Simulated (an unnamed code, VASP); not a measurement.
**Ca in VASP and in the unnamed code**

File INCAR:

```
ALGO     = Normal         # electronic algorithm
EDIFF    = 1E-6           # SCF threshold, eV
EDIFFG   = -0.005         # ionic threshold
ENCUT    = 600            # plane-wave cutoff, eV
GGA      = PE             # functional
IBRION   = 2              # ionic algorithm
ISIF     = 3              # what is computed and relaxed
ISMEAR   = -1             # smearing method
LASPH    = True           # aspherical terms in the spheres
LCHARG   = False          # write CHGCAR
LREAL    = False          # projectors in reciprocal space
LWAVE    = False          # write WAVECAR
NELM     = 100            # most SCF steps
NSW      = 60             # ionic steps
PREC     = Accurate       # precision mode
SIGMA    = 0.08           # smearing width, eV
```

KPOINTS

```
k-points
0
Gamma
  10 10 10
```

Contents of POSCAR:

```
Ca
1.0
    0.0000000000      3.7495703211      3.7495703211
    3.7495703211      0.0000000000      3.7495703211
    3.7495703211      3.7495703211      0.0000000000
Ca
2
Direct
   -0.1250000000     -0.1250000000     -0.1250000000
    0.1250000000      0.1250000000      0.1250000000
```

Input for the unnamed code:

```yaml
crystal:
  lattice:
    - [0.0, 3.7495703211, 3.7495703211]
    - [3.7495703211, 0.0, 3.7495703211]
    - [3.7495703211, 3.7495703211, 0.0]
  atoms:
    - { symbol: Ca, position: [-0.125, -0.125, -0.125] }
    - { symbol: Ca, position: [0.125, 0.125, 0.125] }
kpoints:
  mp_grid: { grid: [10, 10, 10] }
scf:
  occupations: { method: fermi_dirac, width: 0.08 }
hamiltonian:
  xc: pbe
  pseudopotentials: { kind: paw }
output:
  forces: true
  stress: true
  write_density: true
  write_potential: true
  elf: true
  volumetric_format: npy
relax:
  f_tol: 0.005
  max_steps: 40
  cell: {}
```

Alike in both runs: task relaxation of cell and atoms; functional PBE; k mesh 10 × 10 × 10; occupations fermi-dirac, width 0.08 eV; no spin polarisation.

|  | VASP | unnamed code |
| --- | --- | --- |
| version | VASP 6.6.1 | unnamed code |
| potentials or method | VASP PAW PBE potentials, release 64 (Ca_sv) | PAW with the unnamed code's default frozen-core files, scalar-relativistic |
| plane-wave cutoff (eV) | 600 | 420 |
| valence electrons in the cell | 20 | 20 |

VASP gave:

- relaxed volume (Å³/atom): 79.92
- relaxed cell length with the largest relative difference (Å): 6.092

Q: What did the unnamed code give for the same quantities?

A: Relaxed volume (Å³/atom): 79.51; relaxed cell length with the largest relative difference (Å): 6.081.

Noted on VASP's run: the volume moved by over 15 %.

How long it took:

- unnamed code: 37 s of wall time on 1 thread of an Arm Neoverse V1, started by `dft run input.yaml --threads 1 --pin off --max-ram 2048MiB --backend cpu --events-out ev --progress --plain --runs-dir out`.

Each run was timed once on a shared host, so it is rough. The unnamed code's time covers its whole relaxation, of 8 steps. The unnamed code was a development build. These times show the scale of the cost.
